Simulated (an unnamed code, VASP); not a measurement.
## One calculation of ZnOs2, two programs

```
CELL_PARAMETERS angstrom
2.75962 0.00000 0.00000
-1.37981 2.38990 0.00000
0.00000 0.00000 13.06295
ATOMIC_POSITIONS crystal
Zn 0.33333 0.66667 0.25000
Zn 0.66667 0.33333 0.75000
Os 0.33333 0.66667 0.57896
Os 0.66667 0.33333 0.07896
Os 0.33333 0.66667 0.92104
Os 0.66667 0.33333 0.42104
```

Alike in both runs: functional PBE; k mesh 18 × 18 × 4; occupations gaussian, width 0.1 eV; no spin polarisation.

The unnamed code relaxed the structure, and its values are those at the end. VASP's run is a single point on that final structure, the one shown.

|  | VASP | unnamed code |
| --- | --- | --- |
| version | VASP 6.6.1 | unnamed code |
| potentials or method | VASP PAW PBE potentials, release 64 (Zn, Os) | scalar-relativistic, plane waves, PAW |
| plane-wave cutoff (eV) | 520 | 420 |
| valence electrons in the cell | 56 | 88 |

The unnamed code gave:

| Quantity | Value |
| --- | --- |
| gap on the k mesh at the Fermi level (eV) | none |
| pressure (GPa) | 0.0 |
| rms of the force components (eV/Å) | 0.001 |

Question: Which values does VASP return?

Answer: gap on the k mesh at the Fermi level (eV): none; pressure (GPa): 0.1; rms of the force components (eV/Å): 0.019.

A gap of «none» marks a metal or a gap that the smearing closes. VASP's potentials hold 56 valence electrons a cell and the unnamed code's 88, so a difference there can come from the potentials and not from the codes.

Spin-orbit coupling is off throughout.

Cost of the runs:

- unnamed code: 70 s of wall time on 1 thread of an Intel Xeon 6975P-C (Granite Rapids), started by `dft run input.yaml --threads 1 --pin off --max-ram 2560MiB --backend cpu --events-out ev --progress --plain --runs-dir out`.

Each time is that of a single run on a host shared with other jobs, which can slow it. The unnamed code's time covers its whole relaxation, of 5 steps. The unnamed code was a development build.
